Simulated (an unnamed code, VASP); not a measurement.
TiN: VASP beside the unnamed code

```xyz
2
Lattice="0.0000 2.0866 2.0866 2.0866 0.0000 2.0866 2.0866 2.0866 0.0000" Properties=species:S:1:pos:R:3 pbc="T T T"
Ti    0.0000    0.0000    0.0000
N     2.0866    2.0866    2.0866
```

Alike in both runs: functional LDA; k mesh 18 × 18 × 18; occupations fermi-dirac, width 0.15 eV; no spin polarisation.

The unnamed code relaxed the structure, and its values are those at the end. VASP's run is a single point on that final structure, the one shown.

|  | VASP | unnamed code |
| --- | --- | --- |
| version | VASP 6.6.1 | unnamed code |
| potentials or method | VASP PAW LDA potentials, release 64 (Ti_sv, N_h) | scalar-relativistic, plane waves, PAW |
| plane-wave cutoff (eV) | 1330 | 420 |
| valence electrons in the cell | 17 | 17 |

|  | VASP | unnamed code | unnamed code less VASP |
| --- | --- | --- | --- |
| gap on the k mesh at the Fermi level (eV) | none | none | - |
| pressure (GPa) | 1.0 | 0.0 | -0.95 |

The unnamed code warns that its potentials were made for another functional, while VASP's fit it. LDA's correlation is that of Perdew and Zunger in VASP and of Perdew and Wang (1992) in the unnamed code. A gap of «none» marks a metal or a gap that the smearing closes.

How long it took:

|  | VASP | unnamed code |
| --- | --- | --- |
| wall time | not given | 2.8 s |
| run on | 1 core | 4 threads |
| processor | Intel Xeon Platinum 8259CL (Skylake/Cascade Lake) | Intel Xeon 6975P-C (Granite Rapids) |
| launch command | `mpirun -np 1 vasp_std > vasp.out` | `dft run input.yaml --threads 4 --pin off --max-ram 10240MiB --backend cpu --events-out ev --progress --plain --runs-dir out` |

Each time is that of a single run on a shared host, so it is rough. The unnamed code's time covers its whole relaxation, of 4 steps. The unnamed code was a development build.
